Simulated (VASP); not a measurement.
# SeH2 in VASP: notebook, part 2 of 2

VASP 6.6.1. Earlier steps stand in the parts before.

## (3) Relaxation of the atoms, PBE+D3(BJ)

The input, INCAR:

```
SYSTEM = H2Se
PREC = Accurate
ENCUT = 520
EDIFF = 1E-7
ISMEAR = 0
SIGMA = 0.005
LREAL = .False.
LASPH = .True.
NELM = 80
ALGO = Normal
ISIF = 2
LWAVE = .False.
LCHARG = .False.
GGA = PE
IVDW = 12
IBRION = 2
NSW = 100
EDIFFG = -0.01
ISYM = 0
```

The input, KPOINTS:

```
Automatic mesh
0
Gamma
  1 1 1
  0 0 0
```

The input, POSCAR:

```
H2Se
1.0
   14.0000000000      0.0000000000      0.0000000000
    0.0000000000     14.5000000000      0.0000000000
    0.0000000000      0.0000000000     15.0000000000
Se H
1 2
Direct
    0.4985784434      0.5378823866      0.5003087187
    0.4210224306      0.4621176134      0.4991264741
    0.5789775694      0.4655656613      0.5008735259
```

Potentials or basis: VASP PAW PBE potentials, release 64 (Se, H).

Command:

```bash
> cat potpaw_PBE.64/Se/POTCAR potpaw_PBE.64/H/POTCAR > POTCAR
> mpirun -np 1 vasp_gam > vasp.out
```

OUTCAR:

```text
SYSTEM = H2Se
   PREC = Accurate
   ENCUT = 520
   EDIFF = 1E-7
   ISMEAR = 0
   LREAL = .False.
   LASPH = .True.
   NELM = 80
   ISIF = 2
   GGA = PE
   IVDW = 12
   IBRION = 2
   NSW = 100
   EDIFFG = -0.01
   ISYM = 0
 IVDW          = 12

 ion  position               nearest neighbor table
   1  0.499  0.538  0.500-   3 1.54   2 1.54
   2  0.421  0.462  0.499-   1 1.54
   3  0.579  0.466  0.501-   1 1.54

IMPORTANT INFORMATION: All symmetrisations will be switched off!
NOSYMM: (Re-)initialisation of all symmetry stuff for point group C_1.

----------------------------------------------------------------------------------------

                                     Primitive cell

  volume of cell :    3045.0000

  direct lattice vectors                    reciprocal lattice vectors
    14.000000000  0.000000000  0.000000000     0.071428571  0.000000000  0.000000000
     0.000000000 14.500000000  0.000000000     0.000000000  0.068965517  0.000000000
     0.000000000  0.000000000 15.000000000     0.000000000  0.000000000  0.066666667

  length of vectors
    14.000000000 14.500000000 15.000000000     0.071428571  0.068965517  0.066666667

  position of ions in fractional coordinates (direct lattice)
     0.498578443  0.537882387  0.500308719
     0.421022431  0.462117613  0.499126474
     0.578977569  0.465565661  0.500873526

  ion indices of the primitive-cell ions
   primitive index   ion index
                 1           1
                 2           2
                 3           3

----------------------------------------------------------------------------------------

 KPOINTS: Automatic mesh

Automatic generation of k-mesh.
 Grid dimensions read from file:
 generate k-points for:    1    1    1

 Generating k-lattice:

  Cartesian coordinates                     Fractional coordinates (reciprocal lattice)
     0.071428571  0.000000000  0.000000000     1.000000000  0.000000000  0.000000000
     0.000000000  0.068965517  0.000000000     0.000000000  1.000000000  0.000000000
     0.000000000  0.000000000  0.066666667     0.000000000  0.000000000  1.000000000

  Length of vectors
     0.071428571  0.068965517  0.066666667

  Shift w.r.t. Gamma in fractional coordinates (k-lattice)
     0.000000000  0.000000000  0.000000000

 Subroutine IBZKPT returns following result:
 ===========================================

 Found      1 irreducible k-points:

 Following reciprocal coordinates:
            Coordinates               Weight
  0.000000  0.000000  0.000000      1.000000
   k-points           NKPTS =      1   k-points in BZ     NKDIM =      1   number of bands    NBANDS=      8
   number of dos      NEDOS =    301   number of ions     NIONS =      3
   total plane-waves  NPLWV = ******
   dimension x,y,z NGX =   108 NGY =  108 NGZ =  112
   dimension x,y,z NGXF=   216 NGYF=  216 NGZF=  224
   ions per type =               1   2
   NGX,Y,Z   is equivalent  to a cutoff of  12.82, 12.38, 12.41 a.u.
   NGXF,Y,Z  is equivalent  to a cutoff of  25.65, 24.76, 24.83 a.u.
 SYSTEM =  H2Se
   PREC   = accura    normal or accurate (medium, high low for compatibility)
   ISTART =      0    job   : 0-new  1-cont  2-samecut
   ICHARG =      2    charge: 1-file 2-atom 10-const
   ISPIN  =      1    spin polarized calculation?
   LNONCOLLINEAR =      F non collinear calculations
   LSORBIT =      F    spin-orbit coupling
   LASPH  =      T    aspherical Exc in radial PAW
   ENCUT  =  520.0 eV  38.22 Ry    6.18 a.u.  26.03 26.96 27.89*2*pi/ulx,y,z
   NELM   =     80;   NELMIN=  2; NELMDL= -5     # of ELM steps
   EDIFF  = 0.1E-06   stopping-criterion for ELM
   LREAL  =      F    real-space projection
   EDIFFG = -.1E-01   stopping-criterion for IOM
   NSW    =    100    number of steps for IOM
   IBRION =      2    ionic relax: 0-MD 1-quasi-New 2-CG
   NFREE  =      1    steps in history (QN), initial steepest desc. (CG)
   ISIF   =      2    stress and relaxation
   ISYM   =      0    0-nonsym 1-usesym 2-fastsym
   POTIM  = 0.5000    time-step for ionic-motion
   TEBEG  =    0.0;   TEEND  =   0.0 temperature during run
   PSTRESS=    0.0 pullay stress
   NELECT =       8.0000    total number of electrons
   NUPDOWN=      -1.0000    fix difference up-down
   EMIN   =  10.00;   EMAX   =-10.00  energy-range for DOS
   EFERMI =   0.00;   METHOD = LEGACY
   ISMEAR =     0;   SIGMA  =   0.01  broadening in eV -4-tet -1-fermi 0-gaus
   EFERMI_NEDOS =   21; number of points for ismear=-14 and -15
   IALGO  =     38    algorithm
   IMIX   =      4    mixing-type and parameters
     AMIX     =   0.40;   BMIX     =  1.00
     AMIX_MAG =   1.60;   BMIX_MAG =  1.00
  volume/ion in A,a.u.               =    1015.00      6849.56
  Fermi-wavevector in a.u.,A,eV,Ry     =   0.225896  0.426882  0.694293  0.051029
  Thomas-Fermi vector in A             =   1.013464
   LORBIT       =      0    0 simple, 1 ext, 2 COOP (PROOUT), +10 PAW based schemes
   GGA     = PE    functional components
   LHFCALC =     F    Hartree Fock is set to
   AEXX    =    0.0000 exact exchange contribution
   IVDW    =    12    specifies the selected vdW correction
   LEPSILON=     F    determine dielectric tensor
   LRPA    =     F    only Hartree local field effects (RPA)
 conjugate gradient relaxation of ions
 non-spin polarized calculation
 Gauss-broadening in eV      SIGMA  =   0.01
  energy-cutoff  :      520.00
  volume of cell :     3045.00
 maximum number of plane-waves:     40942
 NGX is ok and might be reduce to   108
   NGX = 53   NGY = 53   NGZ = 55

--------------------------------------- Ionic step        1  -------------------------------------------

 number of electron       7.9999999 magnetization

 Free energy of the ion-electron system (eV)
  ---------------------------------------------------
  ext. energy  EPLUGINS =         0.00000000
  ---------------------------------------------------
  free energy    TOTEN  =       -10.04862098 eV

  energy without entropy =      -10.04862098  energy(sigma->0) =      -10.04862098

------------------------ aborting loop because EDIFF is reached ----------------------------------------

 Edisp (eV)   -0.02400

 E8    (eV) :    -0.0078

  FORCE on cell =-STRESS in cart. coord.  units (eV):
  Direction    XX          YY          ZZ          XY          YZ          ZX
  --------------------------------------------------------------------------------------
  -------------------------------------------------------------------------------------
  Total      -1.86507    -1.49436    -0.02384    -0.08526    -0.00766    -0.02200
  in kB      -0.98134    -0.78628    -0.01254    -0.04486    -0.00403    -0.01157
  external pressure =       -0.59 kB  Pullay stress =        0.00 kB
[... 227 lines left out ...]
  energy  without entropy=      -10.1434569165  energy(sigma->0) =      -10.14345692

--------------------------------------- Ionic step        7  -------------------------------------------

 number of electron       7.9999999 magnetization

 Free energy of the ion-electron system (eV)
  ---------------------------------------------------
  ext. energy  EPLUGINS =         0.00000000
  ---------------------------------------------------
  free energy    TOTEN  =       -10.11985935 eV

  energy without entropy =      -10.11985935  energy(sigma->0) =      -10.11985935

 E-fermi :  -5.8218     XC(G=0):  -0.3173

 val. band max:       -5.8582242968   @ k =   0.0000   0.0000   0.0000
 cond. band min:      -1.0542594915   @ k =   0.0000   0.0000   0.0000
 fundamental gap:      4.8039648053
 Fermi energy:        -5.8218497678

 k-point     1 :       0.0000    0.0000    0.0000
  band No.  band energies     occupation
      1     -18.1599      2.00000
      2     -10.1836      2.00000
      3      -8.8189      2.00000
      4      -5.8582      2.00000
      5      -1.0543      0.00000
      6      -0.9242      0.00000
      7       0.1409      0.00000
      8       0.4706      0.00000

------------------------ aborting loop because EDIFF is reached ----------------------------------------
[... 30 lines left out ...]
  FREE ENERGIE OF THE ION-ELECTRON SYSTEM (eV)
  ---------------------------------------------------
  free  energy   TOTEN  =       -10.1439111316 eV

  energy  without entropy=      -10.1439111316  energy(sigma->0) =      -10.14391113

 reached required accuracy - stopping structural energy minimisation
```

OSZICAR:

```text
N       E                     dE             d eps       ncg     rms          rms(c)
DAV:   1     0.516074994245E+02    0.51607E+02   -0.12043E+03    24   0.398E+02
DAV:   2     0.107453988559E+02   -0.40862E+02   -0.40862E+02    24   0.547E+01
DAV:   3    -0.939920205416E+01   -0.20145E+02   -0.20145E+02    24   0.549E+01
[... 109 lines left out ...]
DAV:   1    -0.101197908698E+02   -0.38654E-03   -0.18140E-02    16   0.989E-01    0.573E-02
DAV:   2    -0.101198631734E+02   -0.72304E-04   -0.81079E-04    32   0.220E-01    0.212E-02
DAV:   3    -0.101198586790E+02    0.44944E-05   -0.14245E-05    32   0.265E-02    0.114E-02
DAV:   4    -0.101198592651E+02   -0.58616E-06   -0.69729E-06    32   0.197E-02    0.330E-03
DAV:   5    -0.101198593485E+02   -0.83402E-07   -0.64066E-07    24   0.646E-03
   7 F= -.10143911E+02 E0= -.10143911E+02  d E =-.133607E-03
```

CONTCAR:

```text
H2Se
   1.00000000000000
    14.0000000000000000    0.0000000000000000    0.0000000000000000
     0.0000000000000000   14.5000000000000000    0.0000000000000000
     0.0000000000000000    0.0000000000000000   15.0000000000000000
  Se              H
     1     2
Direct
     0.4984444888043479    0.5365708165477583    0.5003021896439965
     0.4252085829591077    0.4629316502356748    0.4991738327817877
     0.5749253716365440    0.4660631945165647    0.5008326962742135

  0.00000000E+00  0.00000000E+00  0.00000000E+00
  0.00000000E+00  0.00000000E+00  0.00000000E+00
  0.00000000E+00  0.00000000E+00  0.00000000E+00
```

Wall time 9.2 min (1 thread of Intel Xeon 6975P-C (Granite Rapids), shared host); peak memory 1.8 GiB.

Results:

```yaml
Free_energy: -10.1439 eV
Energy_gained_by_relaxing: 23.8 meV/atom
Ionic_steps: 7
Gap_between_the_frontier_levels: 4.80 eV
Dispersion_energy_per_atom: -0.008 eV
```

Step by step:
```
step  energy change (eV)  largest force (eV/Å)  pressure (GPa)
   1              0.0000                1.3684           -0.06
   2             -0.0298                1.3867            0.04
   3             -0.0632                0.1923           -0.01
   4             -0.0668                0.1435            0.00
   5             -0.0712                0.0749            0.00
   6             -0.0708                0.1360            0.00
   7             -0.0713                0.0015            0.00
```

Final structure:
```
Se H
1.0
    14.00000    0.00000    0.00000
     0.00000   14.50000    0.00000
     0.00000    0.00000   15.00000
Se H
1 2
Direct
  0.49844 0.53657 0.50030
  0.42521 0.46293 0.49917
  0.57493 0.46606 0.50083
```
